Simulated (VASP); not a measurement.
# Fe (P6_3/mmc) in VASP: single point with PBE

Aim: the single point of Fe with PBE.

All numbers are computed with VASP 6.6.1; they aren't measurements. Logs are shortened: lines on timing, memory, paths and dates and some standing lists are left out, and cuts for length are marked.

**1. The cell of the first run**

Symmetry: P6_3/mmc, No. 194, hexagonal system. The conventional cell has a = 2.418 Å, b = 2.418 Å, c = 7.857 Å, α = 90.00°, β = 90.00°, γ = 120.00°. Fe (site symmetry -3m) has 12 Fe at 2.41 to 2.42 Å within 3.2 Å. Within 3.2 Å of Fe (site symmetry -6m2) lie 12 Fe at 2.41 to 2.42 Å.

This isn't the form of Fe at room conditions, which is bcc.

**2. Single point, PBE, collinear spin, ferrimagnetic start (9.95 Å³/atom)**

Contents of INCAR:

```
PREC = Accurate
ENCUT = 600
EDIFF = 1E-6
ISMEAR = -1
SIGMA = 0.05
LREAL = False
LASPH = True
NELM = 200
ALGO = Normal
ISIF = 2
LWAVE = False
LCHARG = True
ISPIN = 2
MAGMOM = 1.107 -0.877 -0.781 -0.781
LORBIT = 11
LMAXMIX = 4
GGA = PE
LELF = True
LVHAR = True
NBANDS = 28
GGA_COMPAT = False
```

Contents of KPOINTS:

```
regular mesh
0
Gamma
  17 17 5
```

Contents of POSCAR:

```
Fe
1.0
    2.4184594921      0.0000000000      0.0000000000
   -1.2092297461      2.0944473581      0.0000000000
    0.0000000000      0.0000000000      7.8570737539
Fe
4
Direct
    1.0000000000      0.0000000000      1.0000000000
    0.0000000000      0.0000000000      0.5000000000
    0.3333333333      0.6666666667      0.2500000000
    0.6666666667      0.3333333333      0.7500000000
```

Potentials or basis: VASP PAW PBE potentials, release 64 (Fe).

Launch:

```console
$ cat potpaw_PBE.64/Fe/POTCAR > POTCAR
$ mpirun -np 1 vasp_std > vasp.out
```

OUTCAR:

```text
PREC = Accurate
   ENCUT = 600
   EDIFF = 1E-6
   ISMEAR = -1
   LREAL = False
   LASPH = True
   NELM = 200
   ISIF = 2
   ISPIN = 2
   LORBIT = 11
   GGA = PE

 ion  position               nearest neighbor table
   1  0.000  0.000  0.000-   3 2.41   4 2.41   3 2.41   4 2.41   4 2.41   3 2.41
   2  0.000  0.000  0.500-   3 2.41   4 2.41   3 2.41   4 2.41   4 2.41   3 2.41
   3  0.333  0.667  0.250-   1 2.41   2 2.41   1 2.41   2 2.41   1 2.41   2 2.41
   4  0.667  0.333  0.750-   1 2.41   2 2.41   1 2.41   2 2.41   1 2.41   2 2.41

  LATTYP: Found a hexagonal cell.
 ALAT       =     2.4184594921
 C/A-ratio  =     3.2487927871

  Lattice vectors:

 A1 = (   2.4184594921,   0.0000000000,   0.0000000000)
 A2 = (  -1.2092297461,   2.0944473581,   0.0000000000)
 A3 = (   0.0000000000,   0.0000000000,   7.8570737539)

Analysis of symmetry for initial positions (statically):
=====================================================================
 Subroutine PRICEL returns:
 Original cell was already a primitive cell.

 Routine SETGRP: Setting up the symmetry group for a
 hexagonal supercell.

 Subroutine GETGRP returns: Found 24 space group operations
 (whereof 12 operations were pure point group operations)
 out of a pool of 24 trial point group operations.

The static configuration has the point symmetry D_3d.
 The point group associated with its full space group is D_6h.

Analysis of symmetry for dynamics (positions and initial velocities):
=====================================================================
 Subroutine PRICEL returns:
 Original cell was already a primitive cell.

 Routine SETGRP: Setting up the symmetry group for a
 hexagonal supercell.

 Subroutine GETGRP returns: Found 24 space group operations
 (whereof 12 operations were pure point group operations)
 out of a pool of 24 trial point group operations.

The dynamic configuration has the point symmetry D_3d.
 The point group associated with its full space group is D_6h.

Analysis of structural, dynamic, and magnetic symmetry:
=====================================================================
 Subroutine PRICEL returns:
 Original cell was already a primitive cell.

 Routine SETGRP: Setting up the symmetry group for a
 hexagonal supercell.

 Subroutine GETGRP returns: Found 12 space group operations
 (whereof 12 operations were pure point group operations)
 out of a pool of 24 trial point group operations.

The overall configuration has the point symmetry D_3d.

 Subroutine INISYM returns: Found 12 space group operations
[... 126 lines left out ...]
   GGA     = PE    functional components
   LHFCALC =     F    Hartree Fock is set to
   AEXX    =    0.0000 exact exchange contribution
   IVDW    =     0    specifies the selected vdW correction
   LEPSILON=     F    determine dielectric tensor
   LRPA    =     F    only Hartree local field effects (RPA)
 spin polarized calculation
  energy-cutoff  :      600.00
  volume of cell :       39.80
 maximum number of plane-waves:      1345
   NGX =  9   NGY =  9   NGZ = 31

 number of electron      32.0000010 magnetization      -1.1629943

 Free energy of the ion-electron system (eV)
  ---------------------------------------------------
  ext. energy  EPLUGINS =         0.00000000
  ---------------------------------------------------
  free energy    TOTEN  =       -32.41725453 eV

  energy without entropy =      -32.37242081  energy(sigma->0) =      -32.39483767

 E-fermi :   7.2223     XC(G=0): -13.9264

 val. band max:        7.2220407276   @ k =  -0.0588   0.3529   0.4000
 cond. band min:       7.2228038371   @ k =   0.2941   0.1176   0.2000
 fundamental gap:      0.0007631095
 Fermi energy:         7.2222672133

 spin component 1

 k-point     1 :       0.0000    0.0000    0.0000
  band No.  band energies     occupation
      1      -1.8546      1.00000
      2       0.5167      1.00000
      3       0.5732      1.00000
      4       2.1853      1.00000
      5       4.8937      1.00000
      6       5.1224      1.00000
[... 733 lines left out ...]
     27      21.7246      0.00000
     28      23.2706      0.00000

 [... further k-points ...]

 spin component 2

 k-point     1 :       0.0000    0.0000    0.0000
  band No.  band energies     occupation
      1      -1.8856      1.00000
      2       0.4898      1.00000
      3       0.5151      1.00000
      4       2.0620      1.00000
      5       4.7630      1.00000
      6       4.9018      1.00000
[... 733 lines left out ...]
     27      21.6092      0.00000
     28      23.2115      0.00000

 [... further k-points ...]

------------------------ aborting loop because EDIFF is reached ----------------------------------------

  FORCE on cell =-STRESS in cart. coord.  units (eV):
  Direction    XX          YY          ZZ          XY          YZ          ZX
  --------------------------------------------------------------------------------------
  -------------------------------------------------------------------------------------
  Total        2.9585333      2.9585333      2.7388380     -0.0000000      0.0000000      0.0000000
  in kB      119.1016977    119.1016977    110.2574225     -0.0000000      0.0000000      0.0000000
  external PRESSURE =     116.1536060 kB  Pullay stress =       0.0000000 kB

 VOLUME and BASIS-vectors are now :
 -----------------------------------------------------------------------------
  energy-cutoff  :      600.00
  volume of cell :       39.80
      direct lattice vectors                 reciprocal lattice vectors
     2.418459492  0.000000000  0.000000000     0.413486355  0.238726458  0.000000000
    -1.209229746  2.094447358  0.000000000     0.000000000  0.477452917  0.000000000
     0.000000000  0.000000000  7.857073754     0.000000000  0.000000000  0.127273847

 POSITION                                       TOTAL-FORCE (eV/Angst)
 -----------------------------------------------------------------------------------
      0.00000      0.00000      0.00000         0.000000      0.000000     -0.000000
      0.00000      0.00000      3.92854         0.000000      0.000000     -0.000000
     -0.00000      1.39630      1.96427        -0.000000      0.000000      0.041503
      1.20923      0.69815      5.89281        -0.000000      0.000000     -0.041503
 -----------------------------------------------------------------------------------
    total drift:                                0.000000     -0.000000      0.000000

  FREE ENERGIE OF THE ION-ELECTRON SYSTEM (eV)
  ---------------------------------------------------
  free  energy   TOTEN  =       -32.4172545301 eV

  energy  without entropy=      -32.3724208058  energy(sigma->0) =      -32.39483767

 total charge

# of ion       s       p       d       tot
------------------------------------------
    1        0.551   0.662   6.357   7.570
    2        0.551   0.661   6.363   7.574
    3        0.551   0.663   6.362   7.576
    4        0.551   0.663   6.362   7.576
--------------------------------------------------
tot          2.203   2.649  25.443  30.296

 magnetization (x)

# of ion       s       p       d       tot
------------------------------------------
    1        0.005   0.007   0.789   0.801
    2        0.003   0.013  -0.736  -0.721
    3        0.001   0.003  -0.616  -0.613
    4        0.001   0.003  -0.616  -0.613
--------------------------------------------------
tot          0.010   0.026  -1.180  -1.145
```

stdout:

```text
POSCAR found type information on POSCAR Fe
 POSCAR found :  1 types and       4 ions
 scaLAPACK will be used
 LDA part: xc-table for (Slater+PW92), standard interpolation
 POSCAR, INCAR and KPOINTS ok, starting setup
 FFT: planning ... GRIDC
 FFT: planning ... GRID_SOFT
 FFT: planning ... GRID
 WAVECAR not read
 entering main loop
```

It took 17 min on 1 thread of Intel Xeon 8259CL, shared host; peak memory 0.39 GiB.

Results:

```
Free energy                                           : -32.4173 eV
Pressure                                              : 11.6 GPa
Largest force                                         : 0.042 eV/Å
Net moment                                            : -1.16 μB per cell
Site moments                                          : Fe +0.80, -0.72, -0.61 (each value once) μB
Valence electrons inside the program's atomic spheres : Fe 7.57, 7.58 (each value once)
```

Forces on the atoms (eV/Å):
```
Fe   0.000  0.000  0.000
Fe   0.000  0.000  0.000
Fe   0.000  0.000  0.042
Fe   0.000  0.000 -0.042
```

Caveat: the cell stands under pressure.
